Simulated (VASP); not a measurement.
The system is ZrC.

```
Zr C
1.0
     0.00000    2.36500    2.36500
     2.36500    0.00000    2.36500
     2.36500    2.36500    0.00000
Zr C
1 1
Direct
  0.50000 0.50000 0.50000
  0.00000 0.00000 0.00000
```

```yaml
Program: VASP 6.6.1
Task: relaxation of cell and atoms
Functional: PBEsol
Potentials_or_basis: VASP PAW PBE potentials, release 64 (Zr_sv, C)
Cutoff: 600 eV
k_mesh: 15 × 15 × 15
Occupations: fermi-dirac, width 0.05 eV
Spin: no spin polarisation
```

At the start: pressure -8.2 GPa; volume 13.23 Å³/atom.

Task: Where does the relaxation end?

Result: Over 4 steps the energy falls by 13.0 meV/atom and the volume is 12.74 Å³/atom (-3.7 %); space group Fm-3m (No. 225, to 0.1 Å) before and after.

The path:
```tsv
step	energy change (eV)	largest force (eV/Å)	pressure (GPa)	volume (Å³)
1	0.0000	0.0000	-8.24	26.46
2	0.0501	0.0000	16.69	23.93
3	-0.0261	0.0000	-0.16	25.49
4	-0.0261	0.0000	0.01	25.47
```

Final structure:
```cif
data_structure
_symmetry_space_group_name_H-M 'P 1'
_symmetry_Int_Tables_number 1
_cell_length_a 3.3027
_cell_length_b 3.3027
_cell_length_c 3.3027
_cell_angle_alpha 60.000
_cell_angle_beta 60.000
_cell_angle_gamma 60.000
_cell_volume 25.47
loop_
_atom_site_label
_atom_site_type_symbol
_atom_site_fract_x
_atom_site_fract_y
_atom_site_fract_z
_atom_site_occupancy
Zr1 Zr 0.50000 0.50000 0.50000 1
C1 C 0.00000 0.00000 0.00000 1
```

Caveat: the PAW data sets were made with another functional, which shifts forces and pressure a little.

Run time: the PBEsol cell relaxation behind this (2 atoms in its input) took 2 min of wall time on one MPI rank of virtual AMD Turin. Launch command: `mpirun -np 1 vasp_std > vasp.out`. The host was shared, so the time is rough.
